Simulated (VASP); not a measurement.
# MoS2 (R3m) in VASP: a series of runs

MoS2 is run at these levels: PBE+D3(BJ); tasks: single point.

All numbers are computed with VASP 6.6.1; they aren't measurements. Logs are shortened: lines on timing, memory, paths and dates and some standing lists are left out, and cuts for length are marked.

## 1. The cell of the first run

Symmetry: R3m, No. 160, trigonal system. The conventional cell has a = 3.313 Å, b = 3.313 Å, c = 18.906 Å, α = 90.00°, β = 90.00°, γ = 120.00°. Within 3.4 Å of Mo (site symmetry 3m) lie 6 S at 2.52 Å and 6 Mo at 3.31 Å. Within 3.4 Å of S (site symmetry 3m) lie 3 Mo at 2.52 Å and 7 S at 3.29 to 3.31 Å. Within 3.4 Å of S (site symmetry 3m) lie 3 Mo at 2.52 Å and 7 S at 3.29 to 3.31 Å.

## 2. Single point, PBE+D3(BJ) (19.97 Å³/atom)

Input file INCAR:

```
SYSTEM = MoS2
  PREC = Accurate
  ENCUT = 520
  EDIFF = 1E-6
  ISMEAR = 0
  SIGMA = 0.05
  LREAL = .FALSE.
  LASPH = .TRUE.
  NELM = 80
  ALGO = Normal
  ISIF = 2
  LWAVE = .FALSE.
  LCHARG = .FALSE.
  GGA = PE
  IVDW = 12
  NBANDS = 20
```

Input file KPOINTS:

```
Automatic mesh
0
G
  12 12 12
  0 0 0
```

Input file POSCAR:

```
MoS2
1.0
    1.6565365014      0.9564017950      6.3020947573
   -1.6565365014      0.9564017950      6.3020947573
    0.0000000000     -1.9128035900      6.3020947572
Mo S
1 2
Direct
    0.0000172156      0.0000172156      0.0000172156
    0.7535368444      0.7535368444      0.7535368444
    0.5797459400      0.5797459400      0.5797459400
```

Potentials or basis: VASP PAW PBE potentials, release 64 (Mo_sv, S).

Started as:

```sh
$ cat potpaw_PBE.64/Mo_sv/POTCAR potpaw_PBE.64/S/POTCAR > POTCAR
$ mpirun -np 1 vasp_std > vasp.out
```

OUTCAR:

```text
SYSTEM = MoS2
   PREC = Accurate
   ENCUT = 520
   EDIFF = 1E-6
   ISMEAR = 0
   LREAL = .FALSE.
   LASPH = .TRUE.
   NELM = 80
   ISIF = 2
   GGA = PE
   IVDW = 12
 IVDW          = 12

 ion  position               nearest neighbor table
   1  0.000  0.000  0.000-   2 2.52   2 2.52   2 2.52   3 2.52   3 2.52   3 2.52
   2  0.754  0.754  0.754-   1 2.52   1 2.52   1 2.52
   3  0.580  0.580  0.580-   1 2.52   1 2.52   1 2.52

  LATTYP: Found a trigonal (rhomboedric) cell.
 ALAT       =     6.5859863273
 COS(alpha) =     0.8734709154

  Lattice vectors:

 A1 = (   1.6565365014,   0.9564017950,   6.3020947573)
 A2 = (  -1.6565365014,   0.9564017950,   6.3020947573)
 A3 = (   0.0000000000,  -1.9128035900,   6.3020947572)

Analysis of symmetry for initial positions (statically):
=====================================================================
 Subroutine PRICEL returns:
 Original cell was already a primitive cell.

 Routine SETGRP: Setting up the symmetry group for a
 trigonal (rhombohedral) supercell.

 Subroutine GETGRP returns: Found  6 space group operations
 (whereof  6 operations were pure point group operations)
 out of a pool of 12 trial point group operations.

The static configuration has the point symmetry C_3v.

Analysis of symmetry for dynamics (positions and initial velocities):
=====================================================================
 Subroutine PRICEL returns:
 Original cell was already a primitive cell.

 Routine SETGRP: Setting up the symmetry group for a
 trigonal (rhombohedral) supercell.

 Subroutine GETGRP returns: Found  6 space group operations
 (whereof  6 operations were pure point group operations)
 out of a pool of 12 trial point group operations.

The dynamic configuration has the point symmetry C_3v.

 Subroutine INISYM returns: Found  6 space group operations
 (whereof  6 operations are pure point group operations),
 and found     1 'primitive' translations

----------------------------------------------------------------------------------------

                                     Primitive cell

  volume of cell :      59.9070

  direct lattice vectors                    reciprocal lattice vectors
     1.656536501  0.956401795  6.302094757     0.301834581  0.174264276  0.052892466
    -1.656536501  0.956401795  6.302094757    -0.301834581  0.174264276  0.052892466
     0.000000000 -1.912803590  6.302094757     0.000000000 -0.348528553  0.052892466

  length of vectors
     6.585986327  6.585986327  6.585986327     0.352519170  0.352519170  0.352519170

  position of ions in fractional coordinates (direct lattice)
     0.000017216  0.000017216  0.000017216
     0.753536844  0.753536844  0.753536844
     0.579745940  0.579745940  0.579745940

  ion indices of the primitive-cell ions
   primitive index   ion index
                 1           1
                 2           2
                 3           3

----------------------------------------------------------------------------------------

 KPOINTS: Automatic mesh

Automatic generation of k-mesh.
 Grid dimensions read from file:
 generate k-points for:   12   12   12

 Generating k-lattice:

  Cartesian coordinates                     Fractional coordinates (reciprocal lattice)
     0.025152882  0.014522023  0.004407706     0.083333333 -0.000000000 -0.000000000
    -0.025152882  0.014522023  0.004407706    -0.000000000  0.083333333 -0.000000000
     0.000000000 -0.029044046  0.004407706    -0.000000000 -0.000000000  0.083333333

  Length of vectors
     0.029376597  0.029376597  0.029376597

  Shift w.r.t. Gamma in fractional coordinates (k-lattice)
     0.000000000  0.000000000  0.000000000

 Subroutine IBZKPT returns following result:
 ===========================================

 Found    189 irreducible k-points:

 Following reciprocal coordinates:
            Coordinates               Weight
  0.000000  0.000000  0.000000      1.000000
  0.083333  0.000000  0.000000      6.000000
  0.166667 -0.000000 -0.000000      6.000000
  0.250000 -0.000000  0.000000      6.000000
  0.333333  0.000000  0.000000      6.000000
  0.416667  0.000000 -0.000000      6.000000
[... 16 lines left out ...]
  0.500000  0.166667 -0.000000     12.000000
 -0.416667  0.166667  0.000000     12.000000
 [... further k-points ...]
   k-points           NKPTS =    189   k-points in BZ     NKDIM =    189   number of bands    NBANDS=     20
   number of dos      NEDOS =    301   number of ions     NIONS =      3
   total plane-waves  NPLWV = 125000
   dimension x,y,z NGX =    50 NGY =   50 NGZ =   50
   dimension x,y,z NGXF=   100 NGYF=  100 NGZF=  100
   ions per type =               1   2
   NGX,Y,Z   is equivalent  to a cutoff of  12.62, 12.62, 12.62 a.u.
   NGXF,Y,Z  is equivalent  to a cutoff of  25.24, 25.24, 25.24 a.u.
 SYSTEM =  MoS2
   PREC   = accura    normal or accurate (medium, high low for compatibility)
   ISTART =      0    job   : 0-new  1-cont  2-samecut
   ICHARG =      2    charge: 1-file 2-atom 10-const
   ISPIN  =      1    spin polarized calculation?
   LNONCOLLINEAR =      F non collinear calculations
   LSORBIT =      F    spin-orbit coupling
   LASPH  =      T    aspherical Exc in radial PAW
   ENCUT  =  520.0 eV  38.22 Ry    6.18 a.u.  12.25 12.25 12.25*2*pi/ulx,y,z
   NELM   =     80;   NELMIN=  2; NELMDL= -5     # of ELM steps
   EDIFF  = 0.1E-05   stopping-criterion for ELM
   LREAL  =      F    real-space projection
   EDIFFG = 0.1E-04   stopping-criterion for IOM
   NSW    =      0    number of steps for IOM
   IBRION =     -1    ionic relax: 0-MD 1-quasi-New 2-CG
   NFREE  =      0    steps in history (QN), initial steepest desc. (CG)
   ISIF   =      2    stress and relaxation
   ISYM   =      2    0-nonsym 1-usesym 2-fastsym
   POTIM  = 0.5000    time-step for ionic-motion
   TEBEG  =    0.0;   TEEND  =   0.0 temperature during run
   PSTRESS=    0.0 pullay stress
   NELECT =      26.0000    total number of electrons
   NUPDOWN=      -1.0000    fix difference up-down
   EMIN   =  10.00;   EMAX   =-10.00  energy-range for DOS
   EFERMI =   0.00;   METHOD = LEGACY
   ISMEAR =     0;   SIGMA  =   0.05  broadening in eV -4-tet -1-fermi 0-gaus
   EFERMI_NEDOS =   21; number of points for ismear=-14 and -15
   IALGO  =     38    algorithm
   IMIX   =      4    mixing-type and parameters
     AMIX     =   0.40;   BMIX     =  1.00
     AMIX_MAG =   1.60;   BMIX_MAG =  1.00
  volume/ion in A,a.u.               =      19.97       134.76
  Fermi-wavevector in a.u.,A,eV,Ry     =   1.239482  2.342281 20.902830  1.536315
  Thomas-Fermi vector in A             =   2.373963
   LORBIT       =      0    0 simple, 1 ext, 2 COOP (PROOUT), +10 PAW based schemes
   GGA     = PE    functional components
   LHFCALC =     F    Hartree Fock is set to
   AEXX    =    0.0000 exact exchange contribution
   IVDW    =    12    specifies the selected vdW correction
   LEPSILON=     F    determine dielectric tensor
   LRPA    =     F    only Hartree local field effects (RPA)
 non-spin polarized calculation
 Gauss-broadening in eV      SIGMA  =   0.05
  energy-cutoff  :      520.00
  volume of cell :       59.91
 maximum number of plane-waves:      1632
 NGX is ok and might be reduce to    50

 number of electron      26.0000001 magnetization

 Free energy of the ion-electron system (eV)
  ---------------------------------------------------
  ext. energy  EPLUGINS =         0.00000000
  ---------------------------------------------------
  free energy    TOTEN  =       -21.45723569 eV

  energy without entropy =      -21.45723569  energy(sigma->0) =      -21.45723569

 E-fermi :   6.2420     XC(G=0): -10.3263

 val. band max:        6.0540933653   @ k =   0.5000   0.5000   0.5000
 cond. band min:       6.9460923325   @ k =  -0.1667   0.1667   0.0000
 fundamental gap:      0.8919989672
 Fermi energy:         6.2419505572

 k-point     1 :       0.0000    0.0000    0.0000
  band No.  band energies     occupation
      1     -55.5100      2.00000
      2     -29.5546      2.00000
      3     -29.4472      2.00000
      4     -29.4472      2.00000
      5      -8.0269      2.00000
      6      -6.7010      2.00000
[... 12 lines left out ...]
     19      13.7090      0.00000
     20      14.8262      0.00000

 k-point     2 :       0.0833    0.0000    0.0000
  band No.  band energies     occupation
      1     -55.5087      2.00000
      2     -29.5518      2.00000
      3     -29.4627      2.00000
      4     -29.4508      2.00000
      5      -7.9411      2.00000
      6      -6.6684      2.00000
[... 12 lines left out ...]
     19      14.1304      0.00000
     20      14.8599      0.00000

 k-point     3 :       0.1667   -0.0000   -0.0000
  band No.  band energies     occupation
      1     -55.5049      2.00000
      2     -29.5441      2.00000
      3     -29.5047      2.00000
      4     -29.4607      2.00000
      5      -7.6966      2.00000
      6      -6.5758      2.00000
[... 12 lines left out ...]
     19      14.6706      0.00000
     20      15.0406      0.00000

 k-point     4 :       0.2500   -0.0000    0.0000
  band No.  band energies     occupation
      1     -55.4998      2.00000
      2     -29.5617      2.00000
      3     -29.5336      2.00000
      4     -29.4742      2.00000
      5      -7.3333      2.00000
      6      -6.4399      2.00000
[... 429 lines left out ...]
 k-point    23 :       0.5000    0.1667   -0.0000
  band No.  band energies     occupation
      1     -55.4895      2.00000
      2     -29.6455      2.00000
      3     -29.5302      2.00000
      4     -29.5125      2.00000
      5      -6.4458      2.00000
      6      -6.1480      2.00000
[... 12 lines left out ...]
     19      14.0121      0.00000
     20      14.3873      0.00000

 k-point    24 :      -0.4167    0.1667    0.0000
  band No.  band energies     occupation
      1     -55.4883      2.00000
      2     -29.6554      2.00000
      3     -29.5364      2.00000
      4     -29.5100      2.00000
      5      -6.3358      2.00000
      6      -6.0967      2.00000
[... 12 lines left out ...]
     19      14.0105      0.00000
     20      14.3342      0.00000

 [... further k-points ...]

------------------------ aborting loop because EDIFF is reached ----------------------------------------

 Edisp (eV)   -1.13341

 E8    (eV) :    -0.4575

  FORCE on cell =-STRESS in cart. coord.  units (eV):
  Direction    XX          YY          ZZ          XY          YZ          ZX
  --------------------------------------------------------------------------------------
  -------------------------------------------------------------------------------------
  Total      -6.01902    -6.01902    -6.79126     0.00000    -0.00000    -0.00000
  in kB    -160.97519  -160.97519  -181.62818     0.00000    -0.00000    -0.00000
  external pressure =     -167.86 kB  Pullay stress =        0.00 kB

 VOLUME and BASIS-vectors are now :
 -----------------------------------------------------------------------------
  energy-cutoff  :      520.00
  volume of cell :       59.91
      direct lattice vectors                 reciprocal lattice vectors
     1.656536501  0.956401795  6.302094757     0.301834581  0.174264276  0.052892466
    -1.656536501  0.956401795  6.302094757    -0.301834581  0.174264276  0.052892466
     0.000000000 -1.912803590  6.302094757     0.000000000 -0.348528553  0.052892466

 POSITION                                       TOTAL-FORCE (eV/Angst)
 -----------------------------------------------------------------------------------
      0.00000      0.00000      0.00033         0.000000     -0.000000     -0.001724
      0.00000      0.00000     14.24658         0.000000     -0.000000     -1.912830
      0.00000      0.00000     10.96084         0.000000      0.000000      1.914554
 -----------------------------------------------------------------------------------
    total drift:                               -0.000000      0.000000      0.000058

  FREE ENERGIE OF THE ION-ELECTRON SYSTEM (eV)
  ---------------------------------------------------
  free  energy   TOTEN  =       -22.5906412335 eV

  energy  without entropy=      -22.5906412335  energy(sigma->0) =      -22.59064123
```

It took 4.8 min on 1 thread of Intel Xeon 6975P-C (Granite Rapids), shared host; peak memory 0.46 GiB.

What came out:

* Free energy: -22.5906 eV
* Pressure: -16.8 GPa
* Largest force: 1.915 eV/Å
* Band gap on the k mesh: 0.89 eV (least direct gap 1.43 eV)
* Dispersion energy per atom: -0.378 eV

Forces in eV/Å, atoms in the order of the input:
```
Mo   0.000  0.000 -0.002
S    0.000  0.000 -1.913
S    0.000  0.000  1.915
```

Stress tensor (GPa, compression positive):
```
-16.10   0.00   0.00
  0.00 -16.10   0.00
  0.00   0.00 -18.16
```

Caveat: the cell stands under tension; forces of over 1 eV/Å act on the atoms, so gaps and moduli don't describe the material at rest. A k mesh can miss the band edges.

## 3. Single point, PBE+D3(BJ) (19.97 Å³/atom)

Input file INCAR:

```
SYSTEM = MoS2
PREC = Accurate
ENCUT = 520
EDIFF = 1E-7
ISMEAR = 0
SIGMA = 0.05
LREAL = .FALSE.
LASPH = .TRUE.
NELM = 60
ALGO = Normal
ISIF = 2
LWAVE = .FALSE.
LCHARG = .FALSE.
GGA = PE
IVDW = 12
NBANDS = 20
```

KPOINTS is that of step 2.

Input file POSCAR:

```
MoS2
1.0
    1.5908775974      0.9184936091      6.8330313978
   -1.5908775974      0.9184936091      6.8330313978
    0.0000000000     -1.8369872182      6.8330313978
Mo S
1 2
Direct
    0.0000172156      0.0000172156      0.0000172156
    0.7535368444      0.7535368444      0.7535368444
    0.5797459400      0.5797459400      0.5797459400
```

Potentials or basis: VASP PAW PBE potentials, release 64 (Mo_sv, S).

Started as:

```sh
$ cat potpaw_PBE.64/Mo_sv/POTCAR potpaw_PBE.64/S/POTCAR > POTCAR
$ mpirun -np 1 vasp_std > vasp.out
```

Wall time 6.9 min (1 thread of Intel Xeon 6975P-C (Granite Rapids), shared host); peak memory 0.52 GiB.

Results (log left out):

- Free energy: -22.2511 eV
- Pressure: -17.4 GPa
- Largest force: 3.047 eV/Å
- Band gap on the k mesh: 0.90 eV (least direct gap 1.57 eV)
- Dispersion energy per atom: -0.378 eV

Forces on the atoms (eV/Å):
```
Mo   0.000  0.000 -0.004
S    0.000  0.000 -3.042
S    0.000  0.000  3.047
```

Stress tensor (GPa, compression positive):
```
-10.52   0.00   0.00
  0.00 -10.52   0.00
  0.00   0.00 -31.02
```

Levels at points of the mesh, in eV from the valence-band top:
```tsv
k point	band 10	band 11	band 12	band 13	band 14	band 15	band 16	band 17
(0.00, 0.00, 0.00)	-1.41	-1.09	-0.73	-0.73	2.39	2.39	2.48	2.48
(0.50, 0.00, 0.00)	-2.35	-2.16	-0.88	-0.44	2.27	2.27	3.21	3.36
(0.50, 0.50, 0.00)	-2.52	-2.30	-0.72	-0.58	2.26	2.41	3.02	3.44
(0.50, 0.50, 0.50)	-1.65	-0.71	-0.71	-0.31	2.32	2.32	2.54	2.54
```

Caveat: the stress differs along the axes, from -31 to -11 GPa; forces of over 1 eV/Å act on the atoms, so gaps and moduli don't describe the material at rest. PBE gaps usually lie below the measured ones, often by a third to a half.
